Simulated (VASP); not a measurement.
Set up this calculation in VASP 6.6.1, as the native input.

```yaml
Task: relaxation of cell and atoms
Functional: PBE
Potentials_or_basis: VASP PAW PBE potentials, release 64 (Ti_sv, O)
Cutoff: 600 eV
k_mesh: 3 × 3 × 5
Occupations: fermi-dirac, width 0.02 eV
Spin: no spin polarisation
Dipole_correction: no
Further_INCAR_settings: ALGO = Normal; EDIFF = 1e-07; IBRION = 2; EDIFFG = -0.01; NSW = 80; ISIF = 3
```

The structure of TiO2 lies in POSCAR:

```
TiO2
1.0
    4.5962600000     -0.1317250000     -0.0660630000
   -0.1317250000      4.6569960000     -0.0428510000
   -0.0422860000     -0.0274290000      3.0008300000
Ti O
2 4
Direct
   -0.0211930000     -0.0081802000      0.0225055000
    0.5110768000      0.5082384000      0.5152237000
    0.3161293000      0.3069830000      0.0048299000
    0.6942011000      0.7023125000     -0.0121499000
    0.2109133000      0.8109579000      0.4902951000
    0.8234298000      0.1945461000      0.4962048000
```

One way to write it, as run:

INCAR

```
SYSTEM = TiO2
PREC = Accurate
ENCUT = 600
EDIFF = 1E-7
ISMEAR = -1
SIGMA = 0.02
LREAL = .False.
LASPH = .True.
NELM = 120
ALGO = Normal
ISIF = 3
LWAVE = .False.
LCHARG = .False.
GGA = PE
IBRION = 2
NSW = 80
EDIFFG = -0.01
GGA_COMPAT = .False.
NELMIN = 4
```

KPOINTS

```
regular mesh
0
Gamma
  3 3 5
  0 0 0
```

Potentials or basis: VASP PAW PBE potentials, release 64 (Ti_sv, O).

Run with:

```sh
$ cat potpaw_PBE.64/Ti_sv/POTCAR potpaw_PBE.64/O/POTCAR > POTCAR
$ mpirun -np 1 vasp_std > vasp.out
```

Results of the run:

```json
{"Relaxed volume": "10.73 Å³/atom", "Relaxed cell": "a = 4.650 Å, b = 4.649 Å, c = 2.978 Å, α = 89.97°, β = 89.99°, γ = 89.98°", "Space group after relaxing (to 0.1 Å)": "P4_2nm (No. 102)", "Energy gained by relaxing": "81.4 meV/atom", "Ionic steps": "35", "Pressure after relaxing": "0.0 GPa", "Largest force after relaxing": "0.008 eV/Å", "Band gap on the k mesh": "2.10 eV (least direct gap 2.13 eV)"}
```

Caveat: the k points lie up to 0.45 Å⁻¹ apart in the final cell.

Run time: 17 min on 1 thread of Intel Xeon 8259CL (shared host), peak memory 0.22 GiB.
